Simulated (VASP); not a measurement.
Crystal: ThP.

```
Th P
1.0
     0.00000    2.88739    2.88739
     2.88739    0.00000    2.88739
     2.88739    2.88739    0.00000
Th P
1 1
Direct
  0.50000 0.50000 0.50000
  0.00000 0.00000 0.00000
```

Base run:

* Program: VASP 6.6.1
* Functional: LDA
* Potentials or basis: VASP PAW LDA potentials, release 64 (Th, P)
* Cutoff: 500 eV
* k mesh: 10 × 10 × 10
* Occupations: gaussian, width 0.05 eV
* Spin: no spin polarisation
* Hubbard terms: Th f U = 8.0 eV

Its results: band gap on the k mesh zero (an odd number of electrons rules out a gap without spin polarisation); pressure 4.6 GPa.

**Question.** The run is repeated on the same cell with these changes: hubbard terms from Th f U = 8.0 eV to none. What comes out?

**Answer.** Band gap on the k mesh zero (an odd number of electrons rules out a gap without spin polarisation); pressure 0.2 GPa.

Caveats: spin-orbit coupling is left out, which moves the levels of the heavy elements; an odd number of electrons without spin polarisation forces a metal; a magnetic or distorted state may lie lower; the cell stands under pressure (at least some runs); U without spin polarisation on a metal has little footing (at least some runs); the U is typed as a test and isn't derived for this compound (at least some runs).

Wall time of the runs with 2 atoms in the input: LDA+U single point, 21 s; LDA single point, 22 s. They ran on one MPI rank of Intel Xeon 6975P-C (Granite Rapids). Launch command: `mpirun -np 1 vasp_std > vasp.out`. This isn't a like-for-like benchmark. The hosts were shared, so the times are rough.
